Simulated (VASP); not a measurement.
# GaAs (F-43m) in VASP: single point with PBE+D3(BJ)

Aim: the single point of GaAs with PBE+D3(BJ).

Program: VASP 6.6.1. These are calculated values, not measurements. Logs are shortened: lines on timing, memory, paths and dates and some standing lists are left out, and cuts for length are marked.

### 1 The cell of the first run

Symmetry: F-43m, No. 216, cubic system. The conventional cell has a = 5.750 Å, b = 5.750 Å, c = 5.750 Å, α = 90.00°, β = 90.00°, γ = 90.00°. Within 3.3 Å of Ga (site symmetry -43m) lie 4 As at 2.49 Å. Within 3.3 Å of As (site symmetry -43m) lie 4 Ga at 2.49 Å.

### 2 Single point, PBE+D3(BJ)

The input, INCAR:

```
ALGO = Normal
EDIFF = 1E-6
ENCUT = 500
GGA = PE
GGA_COMPAT = False
ISIF = 2
ISMEAR = 0
IVDW = 12
LASPH = True
LCHARG = True
LELF = True
LREAL = False
LVHAR = True
LWAVE = False
NBANDS = 16
NELM = 120
PREC = Accurate
SIGMA = 0.1
```

The input, KPOINTS:

```
k-points
0
Gamma
  6 6 6
```

The input, POSCAR:

```
GaAs
1.0
    0.0000000000      2.8750910500      2.8750910500
    2.8750910500      0.0000000000      2.8750910500
    2.8750910500      2.8750910500      0.0000000000
Ga As
1 1
Direct
    0.0000000000      0.0000000000      0.0000000000
    0.7500000000      0.7500000000      0.7500000000
```

Potentials or basis: VASP PAW PBE potentials, release 64 (Ga_d, As).

Started as:

```
> cat potpaw_PBE.64/Ga_d/POTCAR potpaw_PBE.64/As/POTCAR > POTCAR
> mpirun -np 1 vasp_std > vasp.out
```

OUTCAR:

```text
EDIFF = 1E-6
   ENCUT = 500
   GGA = PE
   ISIF = 2
   ISMEAR = 0
   IVDW = 12
   LASPH = True
   LREAL = False
   NELM = 120
   PREC = Accurate
 IVDW          = 12

 ion  position               nearest neighbor table
   1  0.000  0.000  0.000-   2 2.49   2 2.49   2 2.49   2 2.49
   2  0.750  0.750  0.750-   1 2.49   1 2.49   1 2.49   1 2.49

  LATTYP: Found a face centered cubic cell.
 ALAT       =     5.7501821000

  Lattice vectors:

 A1 = (   0.0000000000,   2.8750910500,   2.8750910500)
 A2 = (   2.8750910500,   0.0000000000,   2.8750910500)
 A3 = (   2.8750910500,   2.8750910500,   0.0000000000)

Analysis of symmetry for initial positions (statically):
=====================================================================
 Subroutine PRICEL returns:
 Original cell was already a primitive cell.

 Routine SETGRP: Setting up the symmetry group for a
 face centered cubic supercell.

 Subroutine GETGRP returns: Found 24 space group operations
 (whereof 24 operations were pure point group operations)
 out of a pool of 48 trial point group operations.

The static configuration has the point symmetry T_d .

Analysis of symmetry for dynamics (positions and initial velocities):
=====================================================================
 Subroutine PRICEL returns:
 Original cell was already a primitive cell.

 Routine SETGRP: Setting up the symmetry group for a
 face centered cubic supercell.

 Subroutine GETGRP returns: Found 24 space group operations
 (whereof 24 operations were pure point group operations)
 out of a pool of 48 trial point group operations.

The dynamic configuration has the point symmetry T_d .

 Subroutine INISYM returns: Found 24 space group operations
 (whereof 24 operations are pure point group operations),
 and found     1 'primitive' translations

----------------------------------------------------------------------------------------

                                     Primitive cell

  volume of cell :      47.5319

  direct lattice vectors                    reciprocal lattice vectors
     0.000000000  2.875091050  2.875091050    -0.173907536  0.173907536  0.173907536
     2.875091050  0.000000000  2.875091050     0.173907536 -0.173907536  0.173907536
     2.875091050  2.875091050  0.000000000     0.173907536  0.173907536 -0.173907536

  length of vectors
     4.065992756  4.065992756  4.065992756     0.301216688  0.301216688  0.301216688

  position of ions in fractional coordinates (direct lattice)
[... 70 lines left out ...]
   EDIFF  = 0.1E-05   stopping-criterion for ELM
   LREAL  =      F    real-space projection
   EDIFFG = 0.1E-04   stopping-criterion for IOM
   NSW    =      0    number of steps for IOM
   IBRION =     -1    ionic relax: 0-MD 1-quasi-New 2-CG
   NFREE  =      0    steps in history (QN), initial steepest desc. (CG)
   ISIF   =      2    stress and relaxation
   ISYM   =      2    0-nonsym 1-usesym 2-fastsym
   POTIM  = 0.5000    time-step for ionic-motion
   TEBEG  =    0.0;   TEEND  =   0.0 temperature during run
   PSTRESS=    0.0 pullay stress
   NELECT =      18.0000    total number of electrons
   NUPDOWN=      -1.0000    fix difference up-down
   EMIN   =  10.00;   EMAX   =-10.00  energy-range for DOS
   EFERMI =   0.00;   METHOD = LEGACY
   ISMEAR =     0;   SIGMA  =   0.10  broadening in eV -4-tet -1-fermi 0-gaus
   EFERMI_NEDOS =   21; number of points for ismear=-14 and -15
   IALGO  =     38    algorithm
   IMIX   =      4    mixing-type and parameters
     AMIX     =   0.40;   BMIX     =  1.00
     AMIX_MAG =   1.60;   BMIX_MAG =  1.00
  volume/ion in A,a.u.               =      23.77       160.38
  Fermi-wavevector in a.u.,A,eV,Ry     =   1.184415  2.238221 19.086796  1.402840
  Thomas-Fermi vector in A             =   2.320630
   LORBIT       =      0    0 simple, 1 ext, 2 COOP (PROOUT), +10 PAW based schemes
   GGA     = PE    functional components
   LHFCALC =     F    Hartree Fock is set to
   AEXX    =    0.0000 exact exchange contribution
   IVDW    =    12    specifies the selected vdW correction
   LEPSILON=     F    determine dielectric tensor
   LRPA    =     F    only Hartree local field effects (RPA)
 non-spin polarized calculation
 Gauss-broadening in eV      SIGMA  =   0.10
  energy-cutoff  :      500.00
  volume of cell :       47.53
 maximum number of plane-waves:      1243
 NGX is ok and might be reduce to    30

 number of electron      17.9999988 magnetization

 Free energy of the ion-electron system (eV)
  ---------------------------------------------------
  ext. energy  EPLUGINS =         0.00000000
  ---------------------------------------------------
  free energy    TOTEN  =        -8.25103346 eV

  energy without entropy =       -8.25051218  energy(sigma->0) =       -8.25077282

 E-fermi :   3.5729     XC(G=0):  -9.3570

 val. band max:        3.4764863323   @ k =   0.0000   0.0000   0.0000
 cond. band min:       3.6185915890   @ k =   0.0000   0.0000   0.0000
 fundamental gap:      0.1421052567
 Fermi energy:         3.5729005342

 k-point     1 :       0.0000    0.0000    0.0000
  band No.  band energies     occupation
      1     -11.2583      2.00000
      2     -11.2583      2.00000
      3     -11.2583      2.00000
      4     -11.1910      2.00000
      5     -11.1910      2.00000
      6      -8.8967      2.00000
[... 281 lines left out ...]
      3     -11.2202      2.00000
      4     -11.2032      2.00000
      5     -11.1849      2.00000
      6      -6.5725      2.00000
[... 8 lines left out ...]
     15      15.3439      0.00000
     16      16.4835      0.00000

------------------------ aborting loop because EDIFF is reached ----------------------------------------

 Edisp (eV)   -0.61495

 E8    (eV) :    -0.2742

  FORCE on cell =-STRESS in cart. coord.  units (eV):
  Direction    XX          YY          ZZ          XY          YZ          ZX
  --------------------------------------------------------------------------------------
  -------------------------------------------------------------------------------------
  Total      -0.67074    -0.67074    -0.67074     0.00000     0.00000     0.00000
  in kB     -22.60895   -22.60895   -22.60895     0.00000     0.00000     0.00000
  external pressure =      -22.61 kB  Pullay stress =        0.00 kB

 VOLUME and BASIS-vectors are now :
 -----------------------------------------------------------------------------
  energy-cutoff  :      500.00
  volume of cell :       47.53
      direct lattice vectors                 reciprocal lattice vectors
     0.000000000  2.875091050  2.875091050    -0.173907536  0.173907536  0.173907536
     2.875091050  0.000000000  2.875091050     0.173907536 -0.173907536  0.173907536
     2.875091050  2.875091050  0.000000000     0.173907536  0.173907536 -0.173907536

 POSITION                                       TOTAL-FORCE (eV/Angst)
 -----------------------------------------------------------------------------------
      0.00000      0.00000      0.00000         0.000000      0.000000      0.000000
      4.31264      4.31264      4.31264        -0.000000     -0.000000     -0.000000
 -----------------------------------------------------------------------------------
    total drift:                               -0.000000     -0.000000     -0.000000

  FREE ENERGIE OF THE ION-ELECTRON SYSTEM (eV)
  ---------------------------------------------------
  free  energy   TOTEN  =        -8.8659795122 eV

  energy  without entropy=       -8.8654582245  energy(sigma->0) =       -8.86571887
```

stdout:

```text
POSCAR found type information on POSCAR GaAs
 POSCAR found :  2 types and       2 ions
 scaLAPACK will be used
 LDA part: xc-table for (Slater+PW92), standard interpolation
 POSCAR, INCAR and KPOINTS ok, starting setup
 FFT: planning ... GRIDC
 FFT: planning ... GRID_SOFT
 FFT: planning ... GRID
 WAVECAR not read
 entering main loop
```

It took 13 s on 1 thread of Intel Xeon 8481C, shared host; peak memory 0.18 GiB.

What came out:

- Free energy: -8.8660 eV
- Pressure: -2.3 GPa
- Band gap on the k mesh: 0.14 eV
- Dispersion energy per atom: -0.307 eV

Caveat: semilocal functionals underestimate gaps, and a narrow one can read as zero.
